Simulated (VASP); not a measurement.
# Al11O15 in VASP: single point with PBE

Aim: the single point of Al11O15 with PBE.

Everything below comes from runs of VASP 6.6.1. Logs are shortened: lines on timing, memory, paths and dates and some standing lists are left out, and cuts for length are marked.

**1. The cell of the first run**

The cell holds a slab with vacuum, 26 atoms: a = 4.811 Å, b = 4.811 Å, c = 31.574 Å, α = 90.00°, β = 90.00°, γ = 120.00°.

**2. Single point, PBE**

The input, INCAR:

```
PREC = Accurate ; ENCUT = 520
EDIFF = 1E-6 ; ISMEAR = 0
SIGMA = 0.05 ; LREAL = False
LASPH = True ; NELM = 120
ALGO = Normal ; ISIF = 2
LWAVE = False ; LCHARG = False
LDIPOL = True ; IDIPOL = 3
DIPOL = 0.5 0.5 0.369 ; GGA = PE
NBANDS = 80 ; GGA_COMPAT = False
NELMDL = -8
```

The input, KPOINTS:

```
regular mesh
0
Gamma
  9 9 1
```

The input, POSCAR:

```
Al11O15
1.0
    4.8111003647      0.0000000000      0.0000000000
   -2.4055501824      4.1665351360      0.0000000000
    0.0000000000      0.0000000000     31.5742945579
Al O
11 15
Direct
    0.3333333333      0.6666666667      0.2193300107
    1.0000000000      0.0000000000      0.2503583879
    0.6666666667      0.3333333333      0.2588931581
    0.3333333333      0.6666666667      0.3194058082
    0.0000000000      0.0000000000      0.3337673503
    0.6666666667      0.3333333333      0.3876149971
    0.3333333333      0.6666666667      0.4037028185
    0.0000000000      0.0000000000      0.4561929765
    0.6666666667      0.3333333333      0.4732250937
    0.3333333333      0.6666666667      0.5291946803
    0.0000000000      0.0000000000      0.5401086045
    0.6819188981      0.0250610388      0.2225610965
    0.9749389612      0.6568578592      0.2225610965
    0.3431421408      0.3180811019      0.2225610965
    1.0011472347      0.3117398406      0.2911953236
    0.6882601594      0.6894073941      0.2911953236
    0.3105926059     -0.0011472347      0.2911953236
    0.3319015337      0.3594687898      0.3610235473
    0.6405312102      0.9724327439      0.3610235473
    0.0275672561      0.6680984663      0.3610235473
    0.6664091215      0.6387452005      0.4301808618
    0.3612547995      0.0276639210      0.4301808618
    0.9723360790      0.3335908785      0.4301808618
    0.0017742090      0.6944224196      0.4994109868
    0.3055775804      0.3073517894      0.4994109868
    0.6926482106     -0.0017742090      0.4994109868
```

Potentials or basis: VASP PAW PBE potentials, release 64 (Al, O).

Started as:

```
> cat potpaw_PBE.64/Al/POTCAR potpaw_PBE.64/O/POTCAR > POTCAR
> mpirun -np 1 vasp_std > vasp.out
```

OUTCAR:

```text
PREC = Accurate
   ENCUT = 520
   EDIFF = 1E-6
   ISMEAR = 0
   LREAL = False
   LASPH = True
   NELM = 120
   ISIF = 2
   GGA = PE
   NELMDL = -8

 ion  position               nearest neighbor table
   1  0.333  0.667  0.219-  13 1.70  12 1.70  14 1.70   2 2.95   2 2.95   2 2.95   3 3.05   3 3.05
                             3 3.05   4 3.16
   2  0.000  0.000  0.250-  12 1.82  14 1.82  13 1.82  16 1.98  17 1.98  15 1.98   5 2.63   3 2.79
                             3 2.79   3 2.79   1 2.95   1 2.95   1 2.95
   3  0.667  0.333  0.259-  13 1.91  14 1.91  12 1.91  15 1.95  17 1.95  16 1.95   2 2.79   2 2.79
                             2 2.79   1 3.05   1 3.05   1 3.05
   4  0.333  0.667  0.319-  17 1.88  15 1.88  16 1.88  20 1.98  19 1.98  18 1.98   7 2.66   5 2.81
                             5 2.81   5 2.81   1 3.16
   5  0.000  0.000  0.334-  18 1.88  19 1.88  20 1.88  16 2.01  17 2.01  15 2.01   2 2.63   4 2.81
                             4 2.81   4 2.81   6 3.26   6 3.26   6 3.26
   6  0.667  0.333  0.388-  19 1.88  20 1.88  18 1.88  23 1.99  22 1.99  21 1.99   9 2.70   7 2.82
                             7 2.82   7 2.82   5 3.26   5 3.26   5 3.26
   7  0.333  0.667  0.404-  22 1.87  23 1.87  21 1.87  20 2.00  19 2.00  18 2.00   4 2.66   6 2.82
                             6 2.82   6 2.82   8 3.23   8 3.23   8 3.23
   8  0.000  0.000  0.456-  21 1.87  22 1.87  23 1.87  25 2.01  26 2.01  24 2.01  11 2.65   9 2.83
                             9 2.83   9 2.83   7 3.23   7 3.23   7 3.23
   9  0.667  0.333  0.473-  26 1.87  24 1.87  25 1.87  23 2.00  22 2.00  21 2.00   6 2.70   8 2.83
                             8 2.83   8 2.83  10 3.29  10 3.29  10 3.29
  10  0.333  0.667  0.529-  24 1.91  26 1.91  25 1.91  11 2.80  11 2.80  11 2.80   9 3.29   9 3.29
                             9 3.29
  11  0.000  0.000  0.540-  25 1.96  26 1.96  24 1.96   8 2.65  10 2.80  10 2.80  10 2.80
  12  0.682  0.025  0.223-   1 1.70   2 1.82   3 1.91
  13  0.975  0.657  0.223-   1 1.70   2 1.82   3 1.91
  14  0.343  0.318  0.223-   1 1.70   2 1.82   3 1.91
  15  0.001  0.312  0.291-   4 1.88   3 1.95   2 1.98   5 2.01
  16  0.688  0.689  0.291-   4 1.88   3 1.95   2 1.98   5 2.01
  17  0.311  0.999  0.291-   4 1.88   3 1.95   2 1.98   5 2.01
  18  0.332  0.359  0.361-   6 1.88   5 1.88   4 1.98   7 2.00
  19  0.641  0.972  0.361-   6 1.88   5 1.88   4 1.98   7 2.00
  20  0.028  0.668  0.361-   6 1.88   5 1.88   4 1.98   7 2.00
  21  0.666  0.639  0.430-   8 1.87   7 1.87   6 1.99   9 2.00
  22  0.361  0.028  0.430-   8 1.87   7 1.87   6 1.99   9 2.00
  23  0.972  0.334  0.430-   8 1.87   7 1.87   6 1.99   9 2.00
  24  0.002  0.694  0.499-   9 1.87  10 1.91  11 1.96   8 2.01
  25  0.306  0.307  0.499-   9 1.87  10 1.91  11 1.96   8 2.01
  26  0.693  0.998  0.499-   9 1.87  10 1.91  11 1.96   8 2.01

  LATTYP: Found a hexagonal cell.
 ALAT       =     4.8111003647
 C/A-ratio  =     6.5628010568

  Lattice vectors:

 A1 = (   4.8111003647,   0.0000000000,   0.0000000000)
 A2 = (  -2.4055501824,   4.1665351360,   0.0000000000)
 A3 = (   0.0000000000,   0.0000000000,  31.5742945579)

Analysis of symmetry for initial positions (statically):
=====================================================================
 Subroutine PRICEL returns:
[... 186 lines left out ...]
   GGA     = PE    functional components
   LHFCALC =     F    Hartree Fock is set to
   AEXX    =    0.0000 exact exchange contribution
   IVDW    =     0    specifies the selected vdW correction
   LEPSILON=     F    determine dielectric tensor
   LRPA    =     F    only Hartree local field effects (RPA)
 non-spin polarized calculation
 Gauss-broadening in eV      SIGMA  =   0.05
  energy-cutoff  :      520.00
  volume of cell :      632.93
 maximum number of plane-waves:     17121
   NGX = 17   NGY = 17   NGZ =117

 dipolmoment           0.000000      0.000000     -0.042990 electrons x Angstroem

 number of electron     123.0000013 magnetization

 dipolmoment           0.000000      0.000000      0.259082 electrons x Angstroem

 Free energy of the ion-electron system (eV)
  ---------------------------------------------------
  ext. energy  EPLUGINS =         0.00000000
  ---------------------------------------------------
  free energy    TOTEN  =      -185.86331541 eV

  energy without entropy =     -185.86116121  energy(sigma->0) =     -185.86223831

 E-fermi :   1.0417     XC(G=0):  -4.7997

 val. band max:        0.9459244559   @ k =   0.3333   0.1111   0.0000
 cond. band min:       1.0485474735   @ k =   0.2222   0.2222   0.0000
 fundamental gap:      0.1026230175
 Fermi energy:         1.0416985225

 k-point     1 :       0.0000    0.0000    0.0000
  band No.  band energies     occupation
      1     -21.6379      2.00000
      2     -21.2483      2.00000
      3     -20.7419      2.00000
      4     -20.0925      2.00000
      5     -19.5821      2.00000
      6     -19.2948      2.00000
[... 1129 lines left out ...]
     72       6.6820      0.00000
     73       6.8639      0.00000
 [bands above 73 left out]

------------------------ aborting loop because EDIFF is reached ----------------------------------------

 vacuum level on the upper side and lower side of the slab       (xc-potential included)         0.992        -1.321

  FORCE on cell =-STRESS in cart. coord.  units (eV):
  Direction    XX          YY          ZZ          XY          YZ          ZX
  --------------------------------------------------------------------------------------
  -------------------------------------------------------------------------------------
  Total        4.9595396      4.9595396      1.3897458     -0.0000001      0.0000000      0.0000000
  in kB       12.5544826     12.5544826      3.5179757     -0.0000002      0.0000000      0.0000000
  external PRESSURE =       9.5423136 kB  Pullay stress =       0.0000000 kB

 VOLUME and BASIS-vectors are now :
 -----------------------------------------------------------------------------
  energy-cutoff  :      520.00
  volume of cell :      632.93
      direct lattice vectors                 reciprocal lattice vectors
     4.811100365  0.000000000  0.000000000     0.207852658  0.120003788  0.000000000
    -2.405550182  4.166535136  0.000000000     0.000000000  0.240007576  0.000000000
     0.000000000  0.000000000 31.574294558     0.000000000  0.000000000  0.031671333

 POSITION                                       TOTAL-FORCE (eV/Angst)
 -----------------------------------------------------------------------------------
     -0.00000      2.77769      6.92519         0.000000     -0.000000     -0.042720
      0.00000      0.00000      7.90489         0.000000     -0.000000     -0.036723
      2.40555      1.38885      8.17437         0.000000     -0.000000     -0.020986
     -0.00000      2.77769     10.08501         0.000000     -0.000000      0.007487
      0.00000      0.00000     10.53847         0.000000     -0.000000      0.003747
      2.40555      1.38885     12.23867         0.000000     -0.000000     -0.015820
[... 18 lines left out ...]
      0.73081      1.28059     15.76855         0.352211     -0.001275     -0.210116
      0.93112      4.15914     15.76855        -0.175002      0.305662     -0.210116
 -----------------------------------------------------------------------------------
    total drift:                               -0.000002     -0.000000     -0.001290

  FREE ENERGIE OF THE ION-ELECTRON SYSTEM (eV)
  ---------------------------------------------------
  free  energy   TOTEN  =      -185.8633154109 eV

  energy  without entropy=     -185.8611612093  energy(sigma->0) =     -185.86223831

 vacuum level on the upper side and lower side of the slab         6.082         3.739
```

OSZICAR:

```text
N       E                     dE             d eps       ncg     rms          rms(c)
DAV:   1     0.112844141728E+04    0.11284E+04   -0.54884E+04  2480   0.128E+03
DAV:   2    -0.343895710959E+02   -0.11628E+04   -0.11209E+04  3224   0.323E+02
DAV:   3    -0.203872664716E+03   -0.16948E+03   -0.16857E+03  2856   0.129E+02
[... 23 lines left out ...]
DAV:  27    -0.185863303438E+03   -0.20461E-04   -0.98579E-07  1768   0.410E-03    0.155E-03
DAV:  28    -0.185863310619E+03   -0.71809E-05   -0.30711E-07  1824   0.195E-03    0.148E-03
DAV:  29    -0.185863313571E+03   -0.29518E-05   -0.24489E-07  1784   0.306E-03    0.394E-04
DAV:  30    -0.185863314947E+03   -0.13760E-05   -0.17144E-07  1768   0.201E-03    0.559E-04
DAV:  31    -0.185863315411E+03   -0.46431E-06   -0.34786E-08  1848   0.835E-04
   1 F= -.18586332E+03 E0= -.18586224E+03  d E =-.215420E-02
```

It took 63 min on 1 thread of Intel Xeon 8259CL, shared host; peak memory 0.97 GiB.

Results:

```
Free energy            : -185.8633 eV
Largest force          : 0.947 eV/Å
Band gap on the k mesh : zero (an odd number of electrons rules out a gap without spin polarisation)
```

Forces in eV/Å, atoms in the order of the input:
```
Al   0.000  0.000 -0.043
Al   0.000  0.000 -0.037
Al   0.000  0.000 -0.021
Al   0.000  0.000  0.007
Al   0.000  0.000  0.004
Al   0.000  0.000 -0.016
Al   0.000  0.000 -0.001
Al   0.000  0.000 -0.056
Al   0.000  0.000 -0.185
Al   0.000  0.000 -0.015
Al   0.000  0.000  0.947
O    0.008  0.016  0.020
O   -0.018 -0.001  0.020
O    0.009 -0.015  0.020
O    0.000  0.001  0.003
O    0.000 -0.001  0.003
O    0.001  0.000  0.003
O    0.001 -0.002  0.000
O    0.001  0.002  0.000
O   -0.003  0.000  0.000
O   -0.015  0.012 -0.009
O   -0.002 -0.019 -0.009
O    0.018  0.008 -0.009
O   -0.177 -0.304 -0.210
O    0.352 -0.001 -0.210
O   -0.175  0.306 -0.210
```

Levels at points of the mesh, in eV from the Fermi level:
| k point | band 57 | band 58 | band 59 | band 60 | band 61 | band 62 | band 63 | band 64 | band 65 | band 66 |
| --- | --- | --- | --- | --- | --- | --- | --- | --- | --- | --- |
| (0.00, 0.00, 0.00) | -3.93 | -3.93 | -3.72 | -3.72 | -2.23 | 1.13 | 2.43 | 2.77 | 2.91 | 2.91 |

Caveat: an odd number of electrons without spin polarisation forces a metal; a magnetic or distorted state may lie lower.
